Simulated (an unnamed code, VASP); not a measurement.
## One calculation of BaAlAgC6N6, two programs

```
CELL_PARAMETERS angstrom
0.00000 5.55496 5.55496
5.55496 0.00000 5.55496
5.55496 5.55496 0.00000
ATOMIC_POSITIONS crystal
Ba 0.75000 0.75000 0.75000
Al 0.50000 0.50000 0.50000
Ag 0.00000 0.00000 0.00000
C 0.78168 0.21832 0.21832
C 0.21832 0.21832 0.78168
C 0.78168 0.21832 0.78168
C 0.21832 0.78168 0.78168
C 0.78168 0.78168 0.21832
C 0.21832 0.78168 0.21832
N 0.67619 0.32381 0.32381
N 0.32381 0.32381 0.67619
N 0.67619 0.32381 0.67619
N 0.32381 0.67619 0.67619
N 0.67619 0.67619 0.32381
N 0.32381 0.67619 0.32381
```

Alike in both runs: functional PBE; k mesh 4 × 4 × 4; occupations gaussian, width 0.1 eV; no spin polarisation.

The unnamed code relaxed the structure, and its values are those at the end. VASP's run is a single point on that final structure, the one shown.

|  | VASP | unnamed code |
| --- | --- | --- |
| version | VASP 6.6.1 | unnamed code |
| potentials or method | VASP PAW PBE potentials, release 64 (Ba_sv, Al, Ag_sv_GW, C, N) | scalar-relativistic, plane waves, PAW |
| plane-wave cutoff (eV) | 700 | 420 |
| valence electrons in the cell | 86 | 86 |

```csv
,VASP,unnamed code,unnamed code less VASP
gap on the k mesh at the Fermi level (eV),1.58,1.60,+0.014
least direct gap on the mesh (eV),1.61,1.62,+0.011
pressure (GPa),0.3,0.0,-0.24
rms of the force components (eV/Å),0.184,0.013,-0.1704
```

One of these differences is far larger than is usual between the two programs; its cause wasn't traced.

Spin-orbit coupling is off throughout. Noted on VASP's run: the standard files for N, O and F lose accuracy on very short bonds.

Cost of the runs:

- unnamed code: 125 s of wall time on 1 thread of an Intel Xeon Platinum 8259CL (Skylake/Cascade Lake), started by `dft run input.yaml --threads 1 --pin off --max-ram 2560MiB --backend cpu --events-out ev --progress --plain --runs-dir out`.

Each run was timed once on a host shared with other jobs, which can slow it. The unnamed code's time covers its whole relaxation, of 9 steps. The unnamed code was a development build.
